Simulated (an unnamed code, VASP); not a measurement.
**Ca: VASP beside the unnamed code**

```
Ca
1.0
    -2.24000    2.24000    2.24000
     2.24000   -2.24000    2.24000
     2.24000    2.24000   -2.24000
Ca
1
Cartesian
  0.0000 0.0000 0.0000
```

Alike in both runs: task relaxation of cell and atoms; functional BLYP; dispersion D3(BJ); k mesh 8 × 8 × 8; occupations fermi-dirac, width 0.05 eV; no spin polarisation.

```csv
,VASP,unnamed code
version,VASP 6.6.1,unnamed code
potentials or method,"VASP PAW PBE potentials, release 64 (Ca_sv), cutoff 600 eV","all-electron LAPW, scalar-relativistic"
```

```csv
,VASP,unnamed code,unnamed code less VASP
relaxed volume (Å³/atom),36.98,36.95,-0.029
relaxed cell length with the largest relative difference (Å),3.635,3.634,-0.0010
```

VASP's potentials were made for PBE, not for BLYP. The unnamed code ran all-electron here, and VASP with PAW potentials.

Noted on VASP's run: the volume moved by over 15 %. Noted on the unnamed code's run: the volume moved by over 15 %.

Cost of the runs:

|  | VASP | unnamed code |
| --- | --- | --- |
| wall time | not given | 5.4 s |
| run on | 1 core | 1 thread |
| processor | Intel Xeon 6975P-C (Granite Rapids) | Arm Neoverse V1 |
| launch command | `mpirun -np 1 vasp_std > vasp.out` | `dft run input.yaml --threads 1 --pin off --max-ram 3072MiB --backend cpu --events-out ev --progress --plain --runs-dir out` |

Each run was timed once on a host shared with other jobs, which can slow it. The unnamed code's time covers its whole relaxation, of 6 steps. The unnamed code was a development build. These times show the scale of the cost.
